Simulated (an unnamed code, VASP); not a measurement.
## BN in VASP and in the unnamed code

```
B N
1.0
     2.54332    0.00000    0.00000
    -1.27166    2.20258    0.00000
     0.00000    0.00000    4.20685
B N
2 2
Cartesian
  0.0000 1.4684 -0.1595
  1.2717 0.7342 1.9439
  0.0000 1.4684 1.7329
  1.2717 0.7342 3.8363
```

Change from the starting cell: polar distortion scaled by 0.40.

Alike in both runs: task single point; functional r2SCAN; k mesh 12 × 12 × 6; no spin polarisation.

|  | VASP | unnamed code |
| --- | --- | --- |
| version | VASP 6.6.1 | unnamed code |
| potentials or method | VASP PAW PBE potentials, release 64 (B_h, N_h) | scalar-relativistic, plane waves, PAW |
| plane-wave cutoff (eV) | 1460 | 500 |
| occupations | gaussian, width 0.01 eV | fixed |
| valence electrons in the cell | 16 | 16 |

```tsv
	VASP	unnamed code	unnamed code less VASP
gap on the k mesh at the Fermi level (eV)	4.40	4.41	+0.008
least direct gap on the mesh (eV)	7.01	7.01	+0.004
pressure (GPa)	18.7	18.8	+0.11
traceless stress, the component that is largest in VASP (GPa)	31.33	31.56	+0.233
rms of the force components (eV/Å)	1.421	1.415	-0.0065
```

VASP's potentials were made for PBE, not for r2SCAN. Atom by atom the forces differ by 0.006 eV/Å (rms over components).

Run times:

- unnamed code: 3.9 s of wall time on 4 threads of an Intel Xeon Platinum 8259CL (Skylake/Cascade Lake), started by `dft run input.yaml --threads 4 --pin off --max-ram 10240MiB --backend cpu --events-out ev --progress --plain --runs-dir out`.

Each run was timed once on a host shared with other jobs, which can slow it. A time includes anything else that the run computed. The unnamed code was a development build. These times show the scale of the cost.
